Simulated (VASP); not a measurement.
# FeGe (rocksalt type) (Fm-3m) in VASP: relaxation of cell and atoms with PBE

Aim: the relaxation of cell and atoms of FeGe (rocksalt type) with PBE.

Everything below comes from runs of VASP 6.6.1. Logs are shortened: lines on timing, memory, paths and dates and some standing lists are left out, and cuts for length are marked.

## Step 1: The cell of the first run

It takes space group Fm-3m (No. 225, cubic). Conventional cell: a = 3.912 Å, b = 3.912 Å, c = 3.912 Å, α = 90.00°, β = 90.00°, γ = 90.00°. Within 2.6 Å of Fe (site symmetry m-3m) lie 6 Ge at 1.96 Å. Ge (site symmetry m-3m) has 6 Fe at 1.96 Å within 2.6 Å.

## Step 2: Relaxation of cell and atoms, PBE, collinear spin, ferromagnetic start, target pressure 360 GPa, at which the enthalpy is minimised

INCAR

```
ALGO = Normal
EDIFF = 1E-6
EDIFFG = -0.005
ENCUT = 600
GGA = PE
IBRION = 2
ISIF = 3
ISMEAR = -1
ISPIN = 2
LASPH = True
LCHARG = False
LMAXMIX = 4
LORBIT = 11
LREAL = False
LWAVE = False
MAGMOM = 2.5 0
NELM = 150
NSW = 60
PREC = Accurate
PSTRESS = 3600.0
SIGMA = 0.05
```

KPOINTS

```
k-points
0
Gamma
  17 17 17
```

POSCAR

```
FeGe
1.0
    0.0000000000      1.9561212737      1.9561212737
    1.9561212737      0.0000000000      1.9561212737
    1.9561212737      1.9561212737      0.0000000000
Fe Ge
1 1
Direct
    0.0000000000      0.0000000000      0.0000000000
    0.5000000000      0.5000000000      0.5000000000
```

Potentials or basis: VASP PAW PBE potentials, release 64 (Fe, Ge_d).

The run is started by

```
$ cat potpaw_PBE.64/Fe/POTCAR potpaw_PBE.64/Ge_d/POTCAR > POTCAR
$ mpirun -np 1 vasp_std > vasp.out
```

OUTCAR:

```text
EDIFF = 1E-6
   EDIFFG = -0.005
   ENCUT = 600
   GGA = PE
   IBRION = 2
   ISIF = 3
   ISMEAR = -1
   ISPIN = 2
   LASPH = True
   LORBIT = 11
   LREAL = False
   NELM = 150
   NSW = 60
   PREC = Accurate
   PSTRESS = 3600.0

 ion  position               nearest neighbor table
   1  0.000  0.000  0.000-   2 1.96   2 1.96   2 1.96   2 1.96   2 1.96   2 1.96
   2  0.500  0.500  0.500-   1 1.96   1 1.96   1 1.96   1 1.96   1 1.96   1 1.96

  LATTYP: Found a face centered cubic cell.
 ALAT       =     3.9122425474

  Lattice vectors:

 A1 = (   0.0000000000,   1.9561212737,   1.9561212737)
 A2 = (   1.9561212737,   0.0000000000,   1.9561212737)
 A3 = (   1.9561212737,   1.9561212737,   0.0000000000)

Analysis of symmetry for initial positions (statically):
=====================================================================
 Subroutine PRICEL returns:
 Original cell was already a primitive cell.

 Routine SETGRP: Setting up the symmetry group for a
 face centered cubic supercell.

 Subroutine GETGRP returns: Found 48 space group operations
 (whereof 48 operations were pure point group operations)
 out of a pool of 48 trial point group operations.

The static configuration has the point symmetry O_h .

Analysis of symmetry for dynamics (positions and initial velocities):
=====================================================================
 Subroutine PRICEL returns:
 Original cell was already a primitive cell.

 Routine SETGRP: Setting up the symmetry group for a
 face centered cubic supercell.

 Subroutine GETGRP returns: Found 48 space group operations
 (whereof 48 operations were pure point group operations)
 out of a pool of 48 trial point group operations.

The dynamic configuration has the point symmetry O_h .

Analysis of structural, dynamic, and magnetic symmetry:
=====================================================================
 Subroutine PRICEL returns:
 Original cell was already a primitive cell.

 Routine SETGRP: Setting up the symmetry group for a
 face centered cubic supercell.

 Subroutine GETGRP returns: Found 48 space group operations
 (whereof 48 operations were pure point group operations)
 out of a pool of 48 trial point group operations.

The overall configuration has the point symmetry O_h .

 Subroutine INISYM returns: Found 48 space group operations
 (whereof 48 operations are pure point group operations),
 and found     1 'primitive' translations

----------------------------------------------------------------------------------------

                                     Primitive cell

  volume of cell :      14.9698

  direct lattice vectors                    reciprocal lattice vectors
     0.000000000  1.956121274  1.956121274    -0.255607874  0.255607874  0.255607874
     1.956121274  0.000000000  1.956121274     0.255607874 -0.255607874  0.255607874
     1.956121274  1.956121274  0.000000000     0.255607874  0.255607874 -0.255607874

  length of vectors
     2.766373235  2.766373235  2.766373235     0.442725825  0.442725825  0.442725825

  position of ions in fractional coordinates (direct lattice)
     0.000000000  0.000000000  0.000000000
     0.500000000  0.500000000  0.500000000

  ion indices of the primitive-cell ions
   primitive index   ion index
                 1           1
                 2           2

----------------------------------------------------------------------------------------

 KPOINTS: k-points

Automatic generation of k-mesh.
 Grid dimensions read from file:
 generate k-points for:   17   17   17

 Generating k-lattice:

  Cartesian coordinates                     Fractional coordinates (reciprocal lattice)
    -0.015035757  0.015035757  0.015035757     0.058823529  0.000000000  0.000000000
     0.015035757 -0.015035757  0.015035757     0.000000000  0.058823529  0.000000000
     0.015035757  0.015035757 -0.015035757     0.000000000  0.000000000  0.058823529

  Length of vectors
     0.026042696  0.026042696  0.026042696

  Shift w.r.t. Gamma in fractional coordinates (k-lattice)
     0.000000000  0.000000000  0.000000000

 Subroutine IBZKPT returns following result:
 ===========================================

 Found    165 irreducible k-points:

 Following reciprocal coordinates:
            Coordinates               Weight
  0.000000  0.000000  0.000000      1.000000
  0.058824  0.000000  0.000000      8.000000
  0.117647  0.000000  0.000000      8.000000
  0.176471  0.000000  0.000000      8.000000
  0.235294  0.000000  0.000000      8.000000
  0.294118  0.000000  0.000000      8.000000
[... 16 lines left out ...]
 -0.176471  0.058824  0.000000     24.000000
 -0.117647  0.058824  0.000000     24.000000
 [... further k-points ...]
   k-points           NKPTS =    165   k-points in BZ     NKDIM =    165   number of bands    NBANDS=     16
   number of dos      NEDOS =    301   number of ions     NIONS =      2
   total plane-waves  NPLWV =  13824
   dimension x,y,z NGX =    24 NGY =   24 NGZ =   24
   dimension x,y,z NGXF=    48 NGYF=   48 NGZF=   48
   ions per type =               1   1
   NGX,Y,Z   is equivalent  to a cutoff of  14.42, 14.42, 14.42 a.u.
   NGXF,Y,Z  is equivalent  to a cutoff of  28.85, 28.85, 28.85 a.u.
 SYSTEM =  unknown system
   PREC   = accura    normal or accurate (medium, high low for compatibility)
   ISTART =      0    job   : 0-new  1-cont  2-samecut
   ICHARG =      2    charge: 1-file 2-atom 10-const
   ISPIN  =      2    spin polarized calculation?
   LNONCOLLINEAR =      F non collinear calculations
   LSORBIT =      F    spin-orbit coupling
   LASPH  =      T    aspherical Exc in radial PAW
   ENCUT  =  600.0 eV  44.10 Ry    6.64 a.u.   5.53  5.53  5.53*2*pi/ulx,y,z
   NELM   =    150;   NELMIN=  2; NELMDL= -5     # of ELM steps
   EDIFF  = 0.1E-05   stopping-criterion for ELM
   LREAL  =      F    real-space projection
   EDIFFG = -.5E-02   stopping-criterion for IOM
   NSW    =     60    number of steps for IOM
   IBRION =      2    ionic relax: 0-MD 1-quasi-New 2-CG
   NFREE  =      1    steps in history (QN), initial steepest desc. (CG)
   ISIF   =      3    stress and relaxation
   ISYM   =      2    0-nonsym 1-usesym 2-fastsym
   POTIM  = 0.5000    time-step for ionic-motion
   TEBEG  =    0.0;   TEEND  =   0.0 temperature during run
   PSTRESS= 3600.0 pullay stress
   NELECT =      22.0000    total number of electrons
   NUPDOWN=      -1.0000    fix difference up-down
   EMIN   =  10.00;   EMAX   =-10.00  energy-range for DOS
   EFERMI =   0.00;   METHOD = LEGACY
   ISMEAR =    -1;   SIGMA  =   0.05  broadening in eV -4-tet -1-fermi 0-gaus
   EFERMI_NEDOS =   21; number of points for ismear=-14 and -15
   IALGO  =     38    algorithm
   IMIX   =      4    mixing-type and parameters
     AMIX     =   0.40;   BMIX     =  1.00
     AMIX_MAG =   1.60;   BMIX_MAG =  1.00
  volume/ion in A,a.u.               =       7.48        50.51
  Fermi-wavevector in a.u.,A,eV,Ry     =   1.861272  3.517295 47.135141  3.464335
  Thomas-Fermi vector in A             =   2.909101
   LORBIT       =     11    0 simple, 1 ext, 2 COOP (PROOUT), +10 PAW based schemes
   GGA     = PE    functional components
   LHFCALC =     F    Hartree Fock is set to
   AEXX    =    0.0000 exact exchange contribution
   IVDW    =     0    specifies the selected vdW correction
   LEPSILON=     F    determine dielectric tensor
   LRPA    =     F    only Hartree local field effects (RPA)
 conjugate gradient relaxation of ions
 spin polarized calculation
  energy-cutoff  :      600.00
  volume of cell :       14.97
 maximum number of plane-waves:       531
 NGX is ok and might be reduce to    24

--------------------------------------- Ionic step        1  -------------------------------------------

 number of electron      22.0000007 magnetization       0.0001816

 number of electron      22.0000007 magnetization      -0.0000906

 Free energy of the ion-electron system (eV)
  ---------------------------------------------------
  ext. energy  EPLUGINS =         0.00000000
  ---------------------------------------------------
  free energy    TOTEN  =        -3.52698636 eV

  energy without entropy =       -3.52433273  energy(sigma->0) =       -3.52565954

------------------------ aborting loop because EDIFF is reached ----------------------------------------

  FORCE on cell =-STRESS in cart. coord.  units (eV):
  Direction    XX          YY          ZZ          XY          YZ          ZX
  --------------------------------------------------------------------------------------
  -------------------------------------------------------------------------------------
  Total       34.3732352     34.3732352     34.3732352      0.0000000     -0.0000000     -0.0000000
  in kB     3678.8634485   3678.8634485   3678.8634485      0.0000000     -0.0000000     -0.0000000
  external PRESSURE =      78.8634485 kB  Pullay stress =    3600.0000000 kB
[... 183 lines left out ...]
--------------------------------------- Ionic step        6  -------------------------------------------

 number of electron      22.0000006 magnetization       0.0000001

 Free energy of the ion-electron system (eV)
  ---------------------------------------------------
  ext. energy  EPLUGINS =         0.00000000
  ---------------------------------------------------
  free energy    TOTEN  =        -3.71959539 eV

  energy without entropy =       -3.71689591  energy(sigma->0) =       -3.71824565

 E-fermi :  16.3104     XC(G=0): -16.1055

 val. band max:       16.2203171204   @ k =  -0.4118   0.4118   0.0000
 cond. band min:      16.3260509953   @ k =  -0.4118   0.4706   0.0588
 fundamental gap:      0.1057338749
 Fermi energy:        16.3103831013

 spin component 1

 k-point     1 :       0.0000    0.0000    0.0000
  band No.  band energies     occupation
      1     -10.0037      1.00000
      2     -10.0037      1.00000
      3      -9.8576      1.00000
      4      -9.8576      1.00000
      5      -9.8576      1.00000
      6      -1.8992      1.00000
[... 433 lines left out ...]
      3      -9.8529      1.00000
      4      -9.8231      1.00000
      5      -9.7998      1.00000
      6      -1.1844      1.00000
[... 8 lines left out ...]
     15      27.4940      0.00000
     16      33.2758      0.00000

 [... further k-points ...]

 spin component 2

 k-point     1 :       0.0000    0.0000    0.0000
  band No.  band energies     occupation
      1     -10.0037      1.00000
      2     -10.0037      1.00000
      3      -9.8576      1.00000
      4      -9.8576      1.00000
      5      -9.8576      1.00000
      6      -1.8992      1.00000
[... 433 lines left out ...]
      3      -9.8529      1.00000
      4      -9.8231      1.00000
      5      -9.7998      1.00000
      6      -1.1844      1.00000
[... 8 lines left out ...]
     15      27.4940      0.00000
     16      33.2758      0.00000

 [... further k-points ...]

------------------------ aborting loop because EDIFF is reached ----------------------------------------

  FORCE on cell =-STRESS in cart. coord.  units (eV):
  Direction    XX          YY          ZZ          XY          YZ          ZX
  --------------------------------------------------------------------------------------
  -------------------------------------------------------------------------------------
  Total       33.8316468     33.8316468     33.8316468     -0.0000000      0.0000000      0.0000000
  in kB     3600.5032855   3600.5032855   3600.5032855     -0.0000000      0.0000000      0.0000000
  external PRESSURE =       0.5032855 kB  Pullay stress =    3600.0000000 kB
[... 21 lines left out ...]
  energy  without entropy=       -3.7168959147  energy(sigma->0) =       -3.71824565

  enthalpy is  TOTEN    =        30.1073223468 eV   P V=       33.8269177329

 reached required accuracy - stopping structural energy minimisation

 total charge

# of ion       s       p       d       tot
------------------------------------------
    1        0.642   1.082   7.858   9.581
    2        1.294   1.990  10.501  13.785
--------------------------------------------------
tot          1.936   3.072  18.359  23.367

 magnetization (x)

# of ion       s       p       d       tot
------------------------------------------
    1       -0.000   0.000  -0.000  -0.000
    2       -0.000   0.000   0.000   0.000
--------------------------------------------------
tot         -0.000   0.000  -0.000  -0.000
```

Run time: 8 min. Hardware: 1 thread of Intel Xeon 8259CL, shared host; peak memory 0.23 GiB.

Results:

| Item | Value |
| --- | --- |
| Free energy | -3.7196 eV |
| Relaxed volume | 7.53 Å³/atom |
| Relaxed cell | a = 2.772 Å, b = 2.772 Å, c = 2.772 Å, α = 60.00°, β = 60.00°, γ = 60.00° |
| Space group after relaxing (to 0.1 Å) | Fm-3m (No. 225) |
| Energy change on relaxing (the run minimises the enthalpy) | -96.3 meV/atom |
| Ionic steps | 6 |
| Pressure after relaxing | 360.1 GPa |
| Band gap on the k mesh | zero (filled and empty bands overlap) |
| Net moment | 0.00 μB per cell |

The path:
| step | energy change (eV) | largest force (eV/Å) | pressure (GPa) | volume (Å³) |
| --- | --- | --- | --- | --- |
| 1 | 0.0000 | 0.0000 | 367.89 | 14.97 |
| 2 | -1.6850 | 0.0000 | 299.58 | 15.78 |
| 3 | -0.1953 | 0.0000 | 359.77 | 15.06 |
| 4 | -0.1898 | 0.0000 | 360.17 | 15.05 |
| 5 | -0.1905 | 0.0000 | 360.19 | 15.05 |
| 6 | -0.1926 | 0.0000 | 360.05 | 15.05 |

Final structure:
```
Fe Ge
1.0
     0.00000    1.95981    1.95981
     1.95981    0.00000    1.95981
     1.95981    1.95981    0.00000
Fe Ge
1 1
Direct
  0.00000 0.00000 0.00000
  0.50000 0.50000 0.50000
```

Caveat: the cell is relaxed towards a set pressure, so the run minimises the enthalpy, not the energy; the moments typed at the start vanished in this run.

The gap in the log of VASP goes by the Fermi energy; the results here count the filled bands.